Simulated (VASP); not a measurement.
NiO: single point with r2SCAN+D4

The system is NiO.

```
Ni O
1.0
     0.00000    2.05771    2.05771
     2.05771    0.00000    2.05771
     2.05771    2.05771    0.00000
Ni O
1 1
Direct
  0.00000 0.00000 0.00000
  0.50000 0.50000 0.50000
```

| Item | Value |
| --- | --- |
| Program | VASP 6.6.1 |
| Task | single point |
| Functional | r2SCAN |
| Dispersion | D4 |
| Potentials or basis | VASP PAW PBE potentials, release 64 (Ni_sv_GW, O) |
| Cutoff | 770 eV |
| k mesh | 11 × 11 × 11 |
| Occupations | fermi-dirac, width 0.05 eV |
| Spin | collinear spin, ferromagnetic start |
| Starting moments | [1.0, 0.0] μB |
| Dipole correction | no |
| Further INCAR settings | ALGO = Normal; EDIFF = 1e-06; NBANDS = 23 |

* Pressure: 10.7 GPa
* Band gap on the k mesh: 0.70 eV (least direct gap 1.75 eV)
* Net moment: 2.00 μB per cell
* Site moments: Ni +1.70; O +0.27 μB
* Valence electrons inside the program's atomic spheres: Ni 16.15; O 5.08
* Dispersion energy per atom: -0.121 eV

Levels at points of the mesh, in eV from the valence-band top:
Spin up:
| k point | band 10 | band 11 | band 12 | band 13 | band 14 | band 15 | band 16 | band 17 |
| --- | --- | --- | --- | --- | --- | --- | --- | --- |
| (0.00, 0.00, 0.00) | -3.22 | -3.07 | -3.07 | -3.07 | 2.37 | 18.84 | 19.92 | 19.92 |
Spin down:
| k point | band 7 | band 8 | band 9 | band 10 | band 11 | band 12 | band 13 | band 14 | band 15 | band 16 |
| --- | --- | --- | --- | --- | --- | --- | --- | --- | --- | --- |
| (0.00, 0.00, 0.00) | -2.40 | -2.40 | -2.33 | -2.33 | -2.33 | 0.70 | 0.70 | 2.96 | 18.93 | 20.27 |

Run time: 8.7 min on 1 thread of Intel(R) Xeon(R) Platinum 8375C CPU @ 2.90GHz (Ice Lake), with other jobs on the host, peak memory 0.24 GiB.

Caveat: the cell stands under pressure; the PAW data sets were made with another functional, which shifts forces and pressure a little; an odd mesh through Γ misses points on the zone boundary, where band edges can lie; a cell with one magnetic atom can't hold antiferromagnetic order, which such compounds often take.
